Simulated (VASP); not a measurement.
A run of VASP 6.6.1:

File INCAR:

```
SYSTEM = Ca3Hg
  PREC = Accurate
  ENCUT = 500
  EDIFF = 1E-6
  ISMEAR = -1
  SIGMA = 0.1
  LREAL = .False.
  LASPH = .True.
  NELM = 120
  ALGO = Normal
  ISIF = 2
  LWAVE = .False.
  LCHARG = .True.
  GGA = PS
  LELF = .True.
  LVHAR = .True.
  NBANDS = 29
  GGA_COMPAT = .False.
```

KPOINTS

```
Automatic mesh
0
Gamma
  5 5 5
  0 0 0
```

Contents of POSCAR:

```
Ca3Hg
1.0
    5.1001850000      0.0000000000      0.0000000000
    0.0000000000      5.1001850000      0.0000000000
    0.0000000000      0.0000000000      5.1001850000
Ca Hg
3 1
Direct
    0.5000000000      0.0000000000      0.0000000000
    0.0000000000      0.0000000000      0.5000000000
    0.0000000000      0.5000000000      0.0000000000
    0.5000000000      0.5000000000      0.5000000000
```

Potentials or basis: VASP PAW PBE potentials, release 64 (Ca_sv, Hg).

Launch:

```bash
$ cat potpaw_PBE.64/Ca_sv/POTCAR potpaw_PBE.64/Hg/POTCAR > POTCAR
$ mpirun -np 1 vasp_std > vasp.out
```

Hardware: 1 thread of Intel Xeon 8481C (shared host).

How long does it take, and how much memory?

Run time: 32 s on 1 thread of Intel Xeon 8481C (shared host), peak memory 0.25 GiB. Counts: scf iterations 13, k points 10.
